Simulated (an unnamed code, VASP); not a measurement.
**BP: VASP beside the unnamed code**

File INCAR:

```
SYSTEM = BP
PREC     = Accurate       ! precision mode
ENCUT    = 600            ! plane-wave cutoff, eV
EDIFF    = 1E-6           ! SCF threshold, eV
ISMEAR   = 0              ! smearing method
SIGMA    = 0.1            ! smearing width, eV
LREAL    = .FALSE.        ! projectors in reciprocal space
LASPH    = .TRUE.         ! aspherical terms in the spheres
NELM     = 80             ! most SCF steps
ALGO     = Normal         ! electronic algorithm
ISIF     = 3              ! what is computed and relaxed
LWAVE    = .FALSE.        ! write WAVECAR
LCHARG   = .FALSE.        ! write CHGCAR
GGA      = PE             ! functional
IBRION   = 2              ! ionic algorithm
NSW      = 100            ! ionic steps
EDIFFG   = -0.01          ! ionic threshold
```

KPOINTS

```
Automatic mesh
0
G
  8 8 8
  0 0 0
```

Contents of POSCAR:

```
BP
1.0
    3.2047523490     -3.3108178722      0.0000000000
    3.2047523490      3.3108178722      0.0000000000
    0.0000000000      0.0000000000      5.5439585015
B P
4 4
Direct
    0.2500000000      0.2500000000      0.8530670452
    0.2500000000      0.2500000000      0.1469329548
    0.7500000000      0.7500000000      0.8530670452
    0.7500000000      0.7500000000      0.1469329548
    0.5507489571      0.4492510429      0.3154441337
    0.4492510429      0.5507489571      0.6845558663
    0.9492510429      0.0507489571      0.3154441337
    0.0507489571      0.9492510429      0.6845558663
```

Input for the unnamed code:

```yaml
crystal:
  lattice:
    - [3.204752349, -3.3108178722, 0.0]
    - [3.204752349, 3.3108178722, 0.0]
    - [0.0, 0.0, 5.5439585015]
  atoms:
    - { symbol: B, position: [0.25, 0.25, 0.8530670452] }
    - { symbol: B, position: [0.25, 0.25, 0.1469329548] }
    - { symbol: B, position: [0.75, 0.75, 0.8530670452] }
    - { symbol: B, position: [0.75, 0.75, 0.1469329548] }
    - { symbol: P, position: [0.5507489571, 0.4492510429, 0.3154441337] }
    - { symbol: P, position: [0.4492510429, 0.5507489571, 0.6845558663] }
    - { symbol: P, position: [0.9492510429, 0.0507489571, 0.3154441337] }
    - { symbol: P, position: [0.0507489571, 0.9492510429, 0.6845558663] }
basis:
  ecutwfc: 420
kpoints:
  mp_grid: { grid: [8, 8, 8] }
hamiltonian:
  xc: pbe
scf:
  occupations: { method: gaussian, width: 0.1 }
output:
  forces: true
  stress: true
  eigenvalues: true
  write_density: true
  write_potential: true
  elf: true
  volumetric_format: npy
relax:
  adjacent_minimum: "off"
  f_tol: 0.01
  max_steps: 80
  cell: { stress_tol: 0.05 }
```

Alike in both runs: task relaxation of cell and atoms; functional PBE; k mesh 8 × 8 × 8; occupations gaussian, width 0.1 eV; no spin polarisation.

|  | VASP | unnamed code |
| --- | --- | --- |
| version | VASP 6.6.1 | unnamed code |
| potentials or method | VASP PAW PBE potentials, release 64 (B, P), cutoff 600 eV | scalar-relativistic, plane waves, PAW |
| valence electrons in the cell | 32 | 32 |

```csv
,VASP,unnamed code,unnamed code less VASP
"gap on the k mesh at the Fermi level, each at its own relaxed structure (eV)",none,none,-
relaxed volume (Å³/atom),20.78,22.21,+1.438
relaxed cell length with the largest relative difference (Å),5.646,5.908,+0.2621
```

A gap of «none» marks a metal or a gap that the smearing closes. One of these differences is far larger than is usual between the two programs; its cause wasn't traced.

Noted on VASP's run: the volume moved by over 15 %.

Cost of the runs:

- unnamed code: 15 min of wall time on 1 thread of an Arm Neoverse V1, started by `dft run input.yaml --threads 1 --pin off --max-ram 2560MiB --backend cpu --events-out ev --progress --plain --runs-dir out`.

Each time is that of a single run on a shared host, so it is rough. The unnamed code's time covers its whole relaxation, of 28 steps. The unnamed code was a development build.
